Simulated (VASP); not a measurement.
# Sn (Fd-3m) in VASP: a series of runs, part 2 of 2

VASP 6.6.1. Earlier steps stand in the parts before.

## (4) Single point, r2SCAN+D3(BJ)

This run uses another cell than the first one, of 34.90 Å³/atom.

The input, POSCAR:

```
Sn
1.0
    0.0000000000      3.2680928130      3.2680928130
    3.2680928130      0.0000000000      3.2680928130
    3.2680928130      3.2680928130      0.0000000000
Sn
2
Direct
    0.7500000000      0.7500000000      0.7500000000
    0.5000000000      0.5000000000      0.5000000000
```

The input, INCAR.step1:

```
SYSTEM = Sn
  PREC = Accurate
  ENCUT = 520
  ISMEAR = -1
  SIGMA = 0.05
  LREAL = .FALSE.
  LASPH = .TRUE.
  NELM = 60
  NBANDS = 21
  GGA = PE
  ALGO = Normal
  EDIFF = 1E-4
  LWAVE = .TRUE.
  LCHARG = .FALSE.
```

The input, INCAR.step2:

```
SYSTEM = Sn
  PREC = Accurate
  ENCUT = 520
  EDIFF = 1E-6
  ISMEAR = -1
  SIGMA = 0.05
  LREAL = .FALSE.
  LASPH = .TRUE.
  NELM = 60
  ALGO = Normal
  ISIF = 2
  LWAVE = .FALSE.
  LCHARG = .FALSE.
  METAGGA = R2SCAN
  LMIXTAU = .TRUE.
  IVDW = 12
  VDW_S6 = 1.0
  VDW_S8 = 0.78981345
  VDW_A1 = 0.49484001
  VDW_A2 = 5.73083694
  NBANDS = 21
  ISTART = 1
```

The input, KPOINTS:

```
regular mesh
0
G
  7 7 7
  0 0 0
```

Potentials or basis: VASP PAW PBE potentials, release 64 (Sn_d).

Run with:

```sh
$ cat potpaw_PBE.64/Sn_d/POTCAR > POTCAR
$ cp INCAR.step1 INCAR
$ mpirun -np 1 vasp_std > vasp.out
$ cp INCAR.step2 INCAR
$ mpirun -np 1 vasp_std > vasp.out
```

OUTCAR:

```text
SYSTEM = Sn
   PREC = Accurate
   ENCUT = 520
   EDIFF = 1E-6
   ISMEAR = -1
   LREAL = .FALSE.
   LASPH = .TRUE.
   NELM = 60
   ISIF = 2
   METAGGA = R2SCAN
   IVDW = 12
   ISTART = 1
 IVDW          = 12

 ion  position               nearest neighbor table
   1  0.750  0.750  0.750-   2 2.83   2 2.83   2 2.83   2 2.83
   2  0.500  0.500  0.500-   1 2.83   1 2.83   1 2.83   1 2.83

  LATTYP: Found a face centered cubic cell.
 ALAT       =     6.5361856260

  Lattice vectors:

 A1 = (   0.0000000000,   3.2680928130,   3.2680928130)
 A2 = (   3.2680928130,   0.0000000000,   3.2680928130)
 A3 = (   3.2680928130,   3.2680928130,   0.0000000000)

Analysis of symmetry for initial positions (statically):
=====================================================================
 Subroutine PRICEL returns:
 Original cell was already a primitive cell.

 Routine SETGRP: Setting up the symmetry group for a
 face centered cubic supercell.

 Subroutine GETGRP returns: Found 48 space group operations
 (whereof 24 operations were pure point group operations)
[... 155 lines left out ...]
  ---------------------------------------------------
  free energy    TOTEN  =       -49.47865441 eV

  energy without entropy =      -49.47738504  energy(sigma->0) =      -49.47801972

 E-fermi :   5.3546     XC(G=0):  -9.4886

 val. band max:        5.0015266257   @ k =   0.1429   0.0000   0.0000
 cond. band min:       5.3601310469   @ k =   0.0000   0.0000   0.0000
 fundamental gap:      0.3586044213
 Fermi energy:         5.3546385859

 k-point     1 :       0.0000    0.0000    0.0000
  band No.  band energies     occupation
      1     -17.0045      2.00000
      2     -17.0045      2.00000
      3     -17.0045      2.00000
      4     -16.9409      2.00000
      5     -16.9409      2.00000
      6     -16.6347      2.00000
[... 469 lines left out ...]
     20      14.4178      0.00000
     21      16.2358      0.00000

------------------------ aborting loop because EDIFF is reached ----------------------------------------

 Edisp (eV)   -0.28645

 E8    (eV) :    -0.1114

  FORCE on cell =-STRESS in cart. coord.  units (eV):
  Direction    XX          YY          ZZ          XY          YZ          ZX
  --------------------------------------------------------------------------------------
  -------------------------------------------------------------------------------------
  Total      -0.01919    -0.01919    -0.01919     0.00000     0.00000     0.00000
  in kB      -0.44034    -0.44034    -0.44034     0.00000     0.00000     0.00000
  external pressure =       -0.44 kB  Pullay stress =        0.00 kB

 VOLUME and BASIS-vectors are now :
 -----------------------------------------------------------------------------
  energy-cutoff  :      520.00
  volume of cell :       69.81
      direct lattice vectors                 reciprocal lattice vectors
     0.000000000  3.268092813  3.268092813    -0.152994431  0.152994431  0.152994431
     3.268092813  0.000000000  3.268092813     0.152994431 -0.152994431  0.152994431
     3.268092813  3.268092813  0.000000000     0.152994431  0.152994431 -0.152994431

 POSITION                                       TOTAL-FORCE (eV/Angst)
 -----------------------------------------------------------------------------------
      4.90214      4.90214      4.90214         0.000000      0.000000      0.000000
      3.26809      3.26809      3.26809        -0.000000     -0.000000     -0.000000
 -----------------------------------------------------------------------------------
    total drift:                                0.000000      0.000000      0.000000

  FREE ENERGIE OF THE ION-ELECTRON SYSTEM (eV)
  ---------------------------------------------------
  free  energy   TOTEN  =       -49.7651083390 eV

  energy  without entropy=      -49.7638389730  energy(sigma->0) =      -49.76447366
```

OUTCAR.step1:

```text
SYSTEM = Sn
   PREC = Accurate
   ENCUT = 520
   ISMEAR = -1
   LREAL = .FALSE.
   LASPH = .TRUE.
[... 695 lines left out ...]
      4.90214      4.90214      4.90214         0.000000      0.000000     -0.000000
      3.26809      3.26809      3.26809        -0.000000     -0.000000      0.000000
 -----------------------------------------------------------------------------------
    total drift:                                0.000000      0.000000      0.000000

  FREE ENERGIE OF THE ION-ELECTRON SYSTEM (eV)
  ---------------------------------------------------
  free  energy   TOTEN  =        -7.6521372775 eV

  energy  without entropy=       -7.6499704345  energy(sigma->0) =       -7.65105386
```

Wall time 58 s (1 thread of Intel Xeon Platinum 8488C (Sapphire Rapids), shared host); peak memory 0.21 GiB.

What came out:

```yaml
Free_energy: -49.7651 eV
Pressure: 0.0 GPa
Band_gap_on_the_k_mesh: zero (filled and empty bands touch)
Dispersion_energy_per_atom: -0.143 eV
```

Caveat: the PAW data sets were made with another functional, which shifts forces and pressure a little; spin-orbit coupling is left out, which moves the levels of the heavy elements.

## (5) Single point, r2SCAN+D3(BJ)

This run uses another cell than the first one, of 34.98 Å³/atom.

The input, POSCAR:

```
Sn
1.0
    0.0000000000      3.2704484933      3.2704484933
    3.2704484933      0.0000000000      3.2704484933
    3.2704484933      3.2704484933      0.0000000000
Sn
2
Direct
    0.7500000000      0.7500000000      0.7500000000
    0.5000000000      0.5000000000      0.5000000000
```

The input, INCAR.step1:

```
SYSTEM = Sn
PREC     = Accurate       ! precision mode
ENCUT    = 520            ! plane-wave cutoff, eV
ISMEAR   = -1             ! smearing method
SIGMA    = 0.05           ! smearing width, eV
LREAL    = .False.        ! projectors in reciprocal space
LASPH    = .True.         ! aspherical terms in the spheres
NELM     = 100            ! most SCF steps
NBANDS   = 21             ! bands
GGA      = PE             ! functional
ALGO     = Normal         ! electronic algorithm
EDIFF    = 1E-4           ! SCF threshold, eV
LWAVE    = .True.         ! write WAVECAR
LCHARG   = .False.        ! write CHGCAR
```

The input, INCAR.step2:

```
SYSTEM = Sn
PREC     = Accurate       ! precision mode
ENCUT    = 520            ! plane-wave cutoff, eV
EDIFF    = 1E-6           ! SCF threshold, eV
ISMEAR   = -1             ! smearing method
SIGMA    = 0.05           ! smearing width, eV
LREAL    = .False.        ! projectors in reciprocal space
LASPH    = .True.         ! aspherical terms in the spheres
NELM     = 100            ! most SCF steps
ALGO     = Normal         ! electronic algorithm
ISIF     = 2              ! what is computed and relaxed
LWAVE    = .False.        ! write WAVECAR
LCHARG   = .True.         ! write CHGCAR
METAGGA  = R2SCAN         ! meta-GGA
LMIXTAU  = .True.       
IVDW     = 12             ! dispersion correction
VDW_S6   = 1.0          
VDW_S8   = 0.78981345   
VDW_A1   = 0.49484001   
VDW_A2   = 5.73083694   
LELF     = .True.         ! ELF
LVHAR    = .True.       
NBANDS   = 21             ! bands
ISTART   = 1
```

The input, KPOINTS:

```
Automatic mesh
0
Gamma
  7 7 7
  0 0 0
```

Run with:

```sh
$ cat potpaw_PBE.64/Sn_d/POTCAR > POTCAR
$ cp INCAR.step1 INCAR
$ mpirun -np 1 vasp_std > vasp.out
$ cp INCAR.step2 INCAR
$ mpirun -np 1 vasp_std > vasp.out
```

Wall time 57 s (1 thread of Intel Xeon Platinum 8488C (Sapphire Rapids), shared host); peak memory 0.22 GiB.

It converged, with:

```yaml
Free_energy: -49.7651 eV
Pressure: -0.1 GPa
Band_gap_on_the_k_mesh: zero (filled and empty bands touch)
Dispersion_energy_per_atom: -0.143 eV
```

Levels at points of the mesh, in eV from the Fermi level:
| k point | band 12 | band 13 | band 14 | band 15 | band 16 | band 17 |
| --- | --- | --- | --- | --- | --- | --- |
| (0.00, 0.00, 0.00) | -0.53 | 0.01 | 0.01 | 0.01 | 2.22 | 2.22 |

Caveat: three body term missing; the PAW data sets were made with another functional, which shifts forces and pressure a little; spin-orbit coupling is left out, which moves the levels of the heavy elements.

## (6) Overview

| level | potentials or basis | cell | gap on the mesh (eV) | pressure (GPa) |
| --- | --- | --- | --- | --- |
| LDA | VASP PAW LDA potentials, release 64 (Sn_d) | a = 4.578 Å, angles 60.0°, 2 atoms | none | 0.0 |
| PBEsol | VASP PAW PBE potentials, release 64 (Sn_d) | a = 4.626 Å, angles 60.0°, 2 atoms | none | -0.1 |
| r2SCAN+D3(BJ) | VASP PAW PBE potentials, release 64 (Sn_d) | a = 4.622 Å, angles 60.0°, 2 atoms | none | 0.0 |
| r2SCAN+D3(BJ) | VASP PAW PBE potentials, release 64 (Sn_d) | a = 4.625 Å, angles 60.0°, 2 atoms | none | -0.1 |

Alike in all rows: task single point; no spin polarisation; k mesh 7 × 7 × 7; cutoff (eV) 520; smearing fermi-dirac 0.05 eV.

Caveats: spin-orbit coupling is left out, which moves the levels of the heavy elements; the PAW data sets were made with another functional, which shifts forces and pressure a little (at least some runs); three body term missing (at least some runs).

Absolute energies hang on the potentials; compare differences alone.

The gap in the log of VASP goes by the Fermi energy; the results here count the filled bands.